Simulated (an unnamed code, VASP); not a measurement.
**Two plane-wave programs on Be**

```
CELL_PARAMETERS angstrom
2.26460 0.00000 0.00000
-1.13230 1.96120 0.00000
0.00000 0.00000 3.56126
ATOMIC_POSITIONS crystal
Be 0.33333 0.66667 0.25000
Be 0.66667 0.33333 0.75000
```

Alike in both runs: task single point; functional r2SCAN; k mesh 16 × 16 × 9; occupations gaussian, width 0.2 eV; no spin polarisation.

|  | VASP | unnamed code |
| --- | --- | --- |
| version | VASP 6.6.1 | unnamed code |
| potentials or method | VASP PAW PBE potentials, release 64 (Be) | plane waves (500 eV) with PAW, scalar-relativistic |
| plane-wave cutoff (eV) | 520 | 500 |
| valence electrons in the cell | 4 | 4 |

|  | VASP | unnamed code | unnamed code less VASP |
| --- | --- | --- | --- |
| pressure (GPa) | 0.2 | 0.0 | -0.19 |

VASP's potentials were made for PBE, not for r2SCAN. The functional is the same, so the differences come from potentials, cutoffs and numerics.

How long it took:

- unnamed code: 1.7 s of wall time on 2 threads of an Arm Neoverse V1, started by `dft run input.yaml --threads 2 --pin off --max-ram 5120MiB --backend cpu --events-out ev --progress --plain --runs-dir out`.

Each time is that of a single run on a shared host, so it is rough. A run may also have computed things that aren't shown. The unnamed code was a development build.
